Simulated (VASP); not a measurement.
Set up this calculation in VASP 6.6.1, as the native input.

```
Task                   : single point
Functional             : LDA
Potentials or basis    : VASP PAW LDA potentials, release 64 (Sr_sv, C)
Cutoff                 : 520 eV
k mesh                 : 12 × 12 × 12
Occupations            : fermi-dirac, width 0.05 eV
Spin                   : no spin polarisation
Dipole correction      : no
Further INCAR settings : ALGO = Normal; EDIFF = 1e-06; NBANDS = 16
```

The structure of SrC2 lies in POSCAR:

```
SrC2
1.0
   -1.7924386806      1.7924386806      3.1192008689
    1.7924386806     -1.7924386806      3.1192008689
    1.7924386806      1.7924386806     -3.1192008689
Sr C
1 2
Direct
    0.0000000000      0.0000000000      0.0000000000
    0.4008310308      0.4008310308      0.0000000000
    0.5991689692      0.5991689692      0.0000000000
```

The input as run:

INCAR

```
SYSTEM = SrC2
PREC = Accurate
ENCUT = 520
EDIFF = 1E-6
ISMEAR = -1
SIGMA = 0.05
LREAL = .FALSE.
LASPH = .TRUE.
NELM = 80
ALGO = Normal
ISIF = 2
LWAVE = .FALSE.
LCHARG = .TRUE.
GGA = CA
LELF = .TRUE.
LVHAR = .TRUE.
NBANDS = 16
```

KPOINTS

```
Automatic mesh
0
G
  12 12 12
  0 0 0
```

Potentials or basis: VASP PAW LDA potentials, release 64 (Sr_sv, C).

Launch:

```sh
$ cat potpaw_LDA.64/Sr_sv/POTCAR potpaw_LDA.64/C/POTCAR > POTCAR
$ mpirun -np 1 vasp_std > vasp.out
```

Results of the run:

```
Pressure               : 31.3 GPa
Largest force          : 0.104 eV/Å
Band gap on the k mesh : zero (bands 9 and 10 overlap by 0.10 eV)
```

Caveat: the cell stands under pressure.

It took 72 s on 1 thread of Intel(R) Xeon(R) Platinum 8488C (Sapphire Rapids) (shared host), peak memory 0.23 GiB.
